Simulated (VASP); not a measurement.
# In2O3 (R-3c) in VASP: a series of runs

Aim: see how the results for In2O3 move with the level of theory and the settings. Levels: PBE, r2SCAN. Tasks: single point.

Everything below comes from runs of VASP 6.6.1. Logs are shortened: lines on timing, memory, paths and dates and some standing lists are left out, and cuts for length are marked.

## Step 1: The cell of the first run

It takes space group R-3c (No. 167, trigonal). Conventional cell: a = 5.508 Å, b = 5.508 Å, c = 14.560 Å, α = 90.00°, β = 90.00°, γ = 120.00°. Within 2.8 Å of In (site symmetry 3) lie 6 O at 2.13 to 2.26 Å. Within 3.2 Å of O (site symmetry 2) lie 4 In at 2.13 to 2.26 Å and 8 O at 2.83 to 3.11 Å.

## Step 2: Single point, PBE

Contents of INCAR:

```
ALGO = Normal ; EDIFF = 1E-6
ENCUT = 520 ; GGA = PE
ISIF = 2 ; ISMEAR = -1
LASPH = True ; LCHARG = False
LREAL = False ; LWAVE = False
NBANDS = 55 ; NELM = 100
PREC = Accurate ; SIGMA = 0.02
```

Contents of KPOINTS:

```
k-points
0
Gamma
  6 6 6
```

Contents of POSCAR:

```
In2O3
1.0
    2.7539043404      1.5899674122      4.8534639886
   -2.7539043404      1.5899674122      4.8534639886
    0.0000000000     -3.1799348245      4.8534639886
In O
4 6
Direct
    0.6429176626      0.6429176626      0.6429176626
    0.8570823374      0.8570823374      0.8570823374
    0.3570823374      0.3570823374      0.3570823374
    0.1429176626      0.1429176626      0.1429176626
    0.0465924456      0.7500000000      0.4534075544
    0.7500000000      0.4534075544      0.0465924456
    0.4534075544      0.0465924456      0.7500000000
    0.9534075544      0.2500000000      0.5465924456
    0.5465924456      0.9534075544      0.2500000000
    0.2500000000      0.5465924456      0.9534075544
```

Potentials or basis: VASP PAW PBE potentials, release 64 (In_d, O).

On the command line:

```
> cat potpaw_PBE.64/In_d/POTCAR potpaw_PBE.64/O/POTCAR > POTCAR
> mpirun -np 1 vasp_std > vasp.out
```

OUTCAR:

```text
EDIFF = 1E-6
   ENCUT = 520
   GGA = PE
   ISIF = 2
   ISMEAR = -1
   LASPH = True
   LREAL = False
   NELM = 100
   PREC = Accurate

 ion  position               nearest neighbor table
   1  0.643  0.643  0.643-  10 2.13   9 2.13   8 2.13   5 2.26   6 2.26   7 2.26   2 3.12   3 3.25
                             3 3.25   3 3.25   2 3.62   2 3.62   2 3.62   4 4.00   4 4.00   4 4.00
   2  0.857  0.857  0.857-   8 2.13   9 2.13  10 2.13   6 2.26   5 2.26   7 2.26   1 3.12   4 3.25
                             4 3.25   4 3.25   1 3.62   1 3.62   1 3.62   3 4.00   3 4.00   3 4.00
   3  0.357  0.357  0.357-   6 2.13   7 2.13   5 2.13   8 2.26  10 2.26   9 2.26   4 3.12   1 3.25
                             1 3.25   1 3.25   4 3.62   4 3.62   4 3.62   2 4.00   2 4.00   2 4.00
   4  0.143  0.143  0.143-   5 2.13   7 2.13   6 2.13  10 2.26   8 2.26   9 2.26   3 3.12   2 3.25
                             2 3.25   2 3.25   3 3.62   3 3.62   3 3.62   1 4.00   1 4.00   1 4.00
   5  0.047  0.750  0.453-   4 2.13   3 2.13   1 2.26   2 2.26
   6  0.750  0.453  0.047-   3 2.13   4 2.13   2 2.26   1 2.26
   7  0.453  0.047  0.750-   3 2.13   4 2.13   1 2.26   2 2.26
   8  0.953  0.250  0.547-   2 2.13   1 2.13   3 2.26   4 2.26
   9  0.547  0.953  0.250-   1 2.13   2 2.13   3 2.26   4 2.26
  10  0.250  0.547  0.953-   1 2.13   2 2.13   4 2.26   3 2.26

  LATTYP: Found a trigonal (rhomboedric) cell.
 ALAT       =     5.8024217510
 COS(alpha) =     0.5494851490

  Lattice vectors:

 A1 = (   2.7539043404,   1.5899674122,   4.8534639886)
 A2 = (  -2.7539043404,   1.5899674122,   4.8534639886)
 A3 = (   0.0000000000,  -3.1799348245,   4.8534639886)

Analysis of symmetry for initial positions (statically):
=====================================================================
 Subroutine PRICEL returns:
 Original cell was already a primitive cell.

 Routine SETGRP: Setting up the symmetry group for a
 trigonal (rhombohedral) supercell.

 Subroutine GETGRP returns: Found 12 space group operations
 (whereof  6 operations were pure point group operations)
 out of a pool of 12 trial point group operations.

The static configuration has the point symmetry S_6 .
 The point group associated with its full space group is D_3d.

Analysis of symmetry for dynamics (positions and initial velocities):
=====================================================================
 Subroutine PRICEL returns:
 Original cell was already a primitive cell.

 Routine SETGRP: Setting up the symmetry group for a
 trigonal (rhombohedral) supercell.

 Subroutine GETGRP returns: Found 12 space group operations
 (whereof  6 operations were pure point group operations)
 out of a pool of 12 trial point group operations.

The dynamic configuration has the point symmetry S_6 .
 The point group associated with its full space group is D_3d.

 Subroutine INISYM returns: Found 12 space group operations
 (whereof  6 operations are pure point group operations),
 and found     1 'primitive' translations

----------------------------------------------------------------------------------------

                                     Primitive cell

  volume of cell :     127.5088

  direct lattice vectors                    reciprocal lattice vectors
     2.753904340  1.589967412  4.853463989     0.181560410  0.104823951  0.068679470
    -2.753904340  1.589967412  4.853463989    -0.181560410  0.104823951  0.068679470
     0.000000000 -3.179934825  4.853463989     0.000000000 -0.209647903  0.068679470

  length of vectors
     5.802421751  5.802421751  5.802421751     0.220610772  0.220610772  0.220610772

  position of ions in fractional coordinates (direct lattice)
     0.642917663  0.642917663  0.642917663
     0.857082337  0.857082337  0.857082337
     0.357082337  0.357082337  0.357082337
     0.142917663  0.142917663  0.142917663
     0.046592446  0.750000000  0.453407554
     0.750000000  0.453407554  0.046592446
     0.453407554  0.046592446  0.750000000
     0.953407554  0.250000000  0.546592446
     0.546592446  0.953407554  0.250000000
     0.250000000  0.546592446  0.953407554

  ion indices of the primitive-cell ions
   primitive index   ion index
                 1           1
                 2           2
                 3           3
                 4           4
                 5           5
                 6           6
                 7           7
                 8           8
                 9           9
                10          10

----------------------------------------------------------------------------------------

 KPOINTS: k-points

Automatic generation of k-mesh.
 Grid dimensions read from file:
 generate k-points for:    6    6    6

 Generating k-lattice:

  Cartesian coordinates                     Fractional coordinates (reciprocal lattice)
     0.030260068  0.017470659  0.011446578     0.166666667 -0.000000000  0.000000000
    -0.030260068  0.017470659  0.011446578    -0.000000000  0.166666667  0.000000000
     0.000000000 -0.034941317  0.011446578     0.000000000  0.000000000  0.166666667

  Length of vectors
     0.036768462  0.036768462  0.036768462

  Shift w.r.t. Gamma in fractional coordinates (k-lattice)
     0.000000000  0.000000000  0.000000000

 Subroutine IBZKPT returns following result:
 ===========================================

 Found     32 irreducible k-points:

 Following reciprocal coordinates:
            Coordinates               Weight
  0.000000  0.000000  0.000000      1.000000
  0.166667  0.000000 -0.000000      6.000000
  0.333333  0.000000 -0.000000      6.000000
  0.500000  0.000000  0.000000      3.000000
  0.166667  0.166667  0.000000      6.000000
  0.333333  0.166667  0.000000     12.000000
[... 16 lines left out ...]
  0.500000  0.500000  0.166667      6.000000
 -0.333333  0.500000  0.166667     12.000000
 [... further k-points ...]
   k-points           NKPTS =     32   k-points in BZ     NKDIM =     32   number of bands    NBANDS=     55
   number of dos      NEDOS =    301   number of ions     NIONS =     10
   total plane-waves  NPLWV = 110592
   dimension x,y,z NGX =    48 NGY =   48 NGZ =   48
   dimension x,y,z NGXF=    96 NGYF=   96 NGZF=   96
   ions per type =               4   6
   NGX,Y,Z   is equivalent  to a cutoff of  13.75, 13.75, 13.75 a.u.
   NGXF,Y,Z  is equivalent  to a cutoff of  27.51, 27.51, 27.51 a.u.
 SYSTEM =  unknown system
   PREC   = accura    normal or accurate (medium, high low for compatibility)
   ISTART =      0    job   : 0-new  1-cont  2-samecut
   ICHARG =      2    charge: 1-file 2-atom 10-const
   ISPIN  =      1    spin polarized calculation?
   LNONCOLLINEAR =      F non collinear calculations
   LSORBIT =      F    spin-orbit coupling
   LASPH  =      T    aspherical Exc in radial PAW
   ENCUT  =  520.0 eV  38.22 Ry    6.18 a.u.  10.79 10.79 10.79*2*pi/ulx,y,z
   NELM   =    100;   NELMIN=  2; NELMDL= -5     # of ELM steps
   EDIFF  = 0.1E-05   stopping-criterion for ELM
   LREAL  =      F    real-space projection
   EDIFFG = 0.1E-04   stopping-criterion for IOM
   NSW    =      0    number of steps for IOM
   IBRION =     -1    ionic relax: 0-MD 1-quasi-New 2-CG
   NFREE  =      0    steps in history (QN), initial steepest desc. (CG)
   ISIF   =      2    stress and relaxation
   ISYM   =      2    0-nonsym 1-usesym 2-fastsym
   POTIM  = 0.5000    time-step for ionic-motion
   TEBEG  =    0.0;   TEEND  =   0.0 temperature during run
   PSTRESS=    0.0 pullay stress
   NELECT =      88.0000    total number of electrons
   NUPDOWN=      -1.0000    fix difference up-down
   EMIN   =  10.00;   EMAX   =-10.00  energy-range for DOS
   EFERMI =   0.00;   METHOD = LEGACY
   ISMEAR =    -1;   SIGMA  =   0.02  broadening in eV -4-tet -1-fermi 0-gaus
   EFERMI_NEDOS =   21; number of points for ismear=-14 and -15
   IALGO  =     38    algorithm
   IMIX   =      4    mixing-type and parameters
     AMIX     =   0.40;   BMIX     =  1.00
     AMIX_MAG =   1.60;   BMIX_MAG =  1.00
  volume/ion in A,a.u.               =      12.75        86.05
  Fermi-wavevector in a.u.,A,eV,Ry     =   1.446735  2.733933 28.477570  2.093042
  Thomas-Fermi vector in A             =   2.564770
   LORBIT       =      0    0 simple, 1 ext, 2 COOP (PROOUT), +10 PAW based schemes
   GGA     = PE    functional components
   LHFCALC =     F    Hartree Fock is set to
   AEXX    =    0.0000 exact exchange contribution
   IVDW    =     0    specifies the selected vdW correction
   LEPSILON=     F    determine dielectric tensor
   LRPA    =     F    only Hartree local field effects (RPA)
 non-spin polarized calculation
  energy-cutoff  :      520.00
  volume of cell :      127.51
 maximum number of plane-waves:      3448
 NGX is ok and might be reduce to    48

 number of electron      88.0000009 magnetization

 Free energy of the ion-electron system (eV)
  ---------------------------------------------------
  ext. energy  EPLUGINS =         0.00000000
  ---------------------------------------------------
  free energy    TOTEN  =       -55.36118753 eV

  energy without entropy =      -55.36118753  energy(sigma->0) =      -55.36118753

 E-fermi :   6.0184     XC(G=0): -11.1753

 val. band max:        5.4979383776   @ k =   0.3333   0.0000  -0.0000
 cond. band min:       6.7156996747   @ k =   0.0000   0.0000   0.0000
 fundamental gap:      1.2177612971
 Fermi energy:         6.0184253426

 k-point     1 :       0.0000    0.0000    0.0000
  band No.  band energies     occupation
      1     -12.0827      2.00000
      2     -11.2109      2.00000
      3     -11.2109      2.00000
      4     -10.9968      2.00000
      5     -10.9968      2.00000
      6     -10.9098      2.00000
[... 47 lines left out ...]
     54      15.3689      0.00000
     55      15.9328      0.00000

 k-point     2 :       0.1667    0.0000   -0.0000
  band No.  band energies     occupation
      1     -12.0071      2.00000
      2     -11.2017      2.00000
      3     -11.1960      2.00000
      4     -11.0642      2.00000
      5     -11.0134      2.00000
      6     -10.9365      2.00000
[... 1268 lines left out ...]
 k-point    24 :      -0.3333    0.5000    0.1667
  band No.  band energies     occupation
      1     -11.5795      2.00000
      2     -11.4381      2.00000
      3     -11.2261      2.00000
      4     -11.1556      2.00000
      5     -11.0430      2.00000
      6     -10.9468      2.00000
[... 47 lines left out ...]
     54      16.0747      0.00000
     55      16.7310      0.00000

 [... further k-points ...]
[... 5 lines left out ...]
  --------------------------------------------------------------------------------------
  -------------------------------------------------------------------------------------
  Total        5.6703066      5.6703066      5.0421926      0.0000000     -0.0000000      0.0000000
  in kB       71.2487079     71.2487079     63.3563105      0.0000000     -0.0000000      0.0000000
  external PRESSURE =      68.6179087 kB  Pullay stress =       0.0000000 kB

 VOLUME and BASIS-vectors are now :
 -----------------------------------------------------------------------------
  energy-cutoff  :      520.00
  volume of cell :      127.51
      direct lattice vectors                 reciprocal lattice vectors
     2.753904340  1.589967412  4.853463989     0.181560410  0.104823951  0.068679470
    -2.753904340  1.589967412  4.853463989    -0.181560410  0.104823951  0.068679470
     0.000000000 -3.179934825  4.853463989     0.000000000 -0.209647903  0.068679470

 POSITION                                       TOTAL-FORCE (eV/Angst)
 -----------------------------------------------------------------------------------
      0.00000     -0.00000      9.36113         0.000000      0.000000     -0.091003
      0.00000     -0.00000     12.47945         0.000000     -0.000000      0.091003
      0.00000     -0.00000      5.19926         0.000000     -0.000000      0.091003
      0.00000     -0.00000      2.08094         0.000000      0.000000     -0.091003
     -1.93712     -0.17525      6.06683        -0.003973     -0.006882     -0.000000
      0.81679      1.76522      6.06683        -0.003973      0.006882     -0.000000
      1.12033     -1.58997      6.06683         0.007947     -0.000000     -0.000000
      1.93712      0.17525      8.49356         0.003973      0.006882     -0.000000
     -1.12033      1.58997      8.49356        -0.007947     -0.000000      0.000000
     -0.81679     -1.76522      8.49356         0.003973     -0.006882     -0.000000
 -----------------------------------------------------------------------------------
    total drift:                                0.000000     -0.000000      0.000000

  FREE ENERGIE OF THE ION-ELECTRON SYSTEM (eV)
  ---------------------------------------------------
  free  energy   TOTEN  =       -55.3611875317 eV

  energy  without entropy=      -55.3611875317  energy(sigma->0) =      -55.36118753
```

Run time: 2.2 min. Hardware: 1 thread of Intel Xeon 6975P-C (Granite Rapids), shared host; peak memory 0.4 GiB.

Results:

- Free energy: -55.3612 eV
- Pressure: 6.9 GPa
- Largest force: 0.091 eV/Å
- Band gap on the k mesh: 1.22 eV (least direct gap 1.26 eV)

Forces on the atoms (eV/Å):
```
In   0.000  0.000 -0.091
In   0.000  0.000  0.091
In   0.000  0.000  0.091
In   0.000  0.000 -0.091
O   -0.004 -0.007  0.000
O   -0.004  0.007  0.000
O    0.008  0.000  0.000
O    0.004  0.007  0.000
O   -0.008  0.000  0.000
O    0.004 -0.007  0.000
```

Stress tensor (GPa, compression positive):
```
7.12 0.00 0.00
0.00 7.12 0.00
0.00 0.00 6.34
```

Levels at points of the mesh, in eV from the valence-band top:
```
           k point  band 41  band 42  band 43  band 44  band 45  band 46  band 47  band 48
(0.00, 0.00, 0.00)    -0.26    -0.26    -0.05    -0.05     1.22     5.51     6.19     7.24
(0.50, 0.00, 0.00)    -0.73    -0.73    -0.06    -0.06     4.90     4.90     5.84     5.84
(0.50, 0.50, 0.00)    -0.54    -0.33    -0.08    -0.04     5.12     5.47     6.40     6.50
(0.50, 0.50, 0.50)    -0.19    -0.19    -0.19    -0.19     4.35     4.35     7.10     7.10
```

Caveat: the cell stands under pressure; spin-orbit coupling is left out, which moves the levels of the heavy elements. A k mesh can miss the band edges.

## Step 3: Single point, r2SCAN

POSCAR is that of step 2.

Contents of INCAR.step1:

```
SYSTEM = In2O3
ALGO     = Normal         ! electronic algorithm
EDIFF    = 1E-4           ! SCF threshold, eV
ENCUT    = 520            ! plane-wave cutoff, eV
GGA      = PE             ! functional
ISMEAR   = 0              ! smearing method
LASPH    = .True.         ! aspherical terms in the spheres
LCHARG   = .False.        ! write CHGCAR
LREAL    = .False.        ! projectors in reciprocal space
LWAVE    = .True.         ! write WAVECAR
NBANDS   = 55             ! bands
NELM     = 60             ! most SCF steps
PREC     = Accurate       ! precision mode
SIGMA    = 0.01           ! smearing width, eV
```

Contents of INCAR.step2:

```
SYSTEM = In2O3
ALGO     = Normal         ! electronic algorithm
EDIFF    = 1E-6           ! SCF threshold, eV
ENCUT    = 520            ! plane-wave cutoff, eV
ISIF     = 2              ! what is computed and relaxed
ISMEAR   = 0              ! smearing method
ISTART   = 1            
LASPH    = .True.         ! aspherical terms in the spheres
LCHARG   = .False.        ! write CHGCAR
LMIXTAU  = .True.       
LREAL    = .False.        ! projectors in reciprocal space
LWAVE    = .False.        ! write WAVECAR
METAGGA  = R2SCAN         ! meta-GGA
NBANDS   = 55             ! bands
NELM     = 60             ! most SCF steps
PREC     = Accurate       ! precision mode
SIGMA    = 0.01           ! smearing width, eV
```

Contents of KPOINTS:

```
k-points
0
Gamma
  6 6 6
  0 0 0
```

Potentials or basis: VASP PAW PBE potentials, release 64 (In_d, O).

On the command line:

```
> cat potpaw_PBE.64/In_d/POTCAR potpaw_PBE.64/O/POTCAR > POTCAR
> cp INCAR.step1 INCAR
> mpirun -np 1 vasp_std > vasp.out
> cp INCAR.step2 INCAR
> mpirun -np 1 vasp_std > vasp.out
```

Wall time 11 min (1 thread of Intel Xeon 6975P-C (Granite Rapids), shared host); peak memory 0.45 GiB.

Results (log left out):

- Free energy: -144.4608 eV
- Pressure: 1.1 GPa
- Largest force: 0.018 eV/Å
- Band gap on the k mesh: 1.81 eV (least direct gap 1.85 eV)

Forces in eV/Å, atoms in the order of the input:
```
In   0.000  0.000 -0.018
In   0.000  0.000  0.018
In   0.000  0.000  0.018
In   0.000  0.000 -0.018
O    0.002  0.004  0.000
O    0.002 -0.004  0.000
O   -0.004  0.000  0.000
O   -0.002 -0.004  0.000
O    0.004  0.000  0.000
O   -0.002  0.004  0.000
```

Stress tensor (GPa, compression positive):
```
1.14 0.00 0.00
0.00 1.14 0.00
0.00 0.00 1.00
```

Levels at points of the mesh, in eV from the valence-band top:
```csv
k point,band 41,band 42,band 43,band 44,band 45,band 46,band 47,band 48
"(0.00, 0.00, 0.00)",-0.26,-0.26,-0.03,-0.03,1.81,6.18,6.97,7.92
"(0.50, 0.00, 0.00)",-0.71,-0.71,-0.06,-0.06,5.53,5.53,6.55,6.55
"(0.50, 0.50, 0.00)",-0.56,-0.32,-0.07,-0.03,5.79,6.10,7.13,7.17
"(0.50, 0.50, 0.50)",-0.19,-0.19,-0.19,-0.19,4.95,4.95,7.89,7.89
```

Caveat: the PAW data sets were made with another functional, which shifts forces and pressure a little; spin-orbit coupling is left out, which moves the levels of the heavy elements.
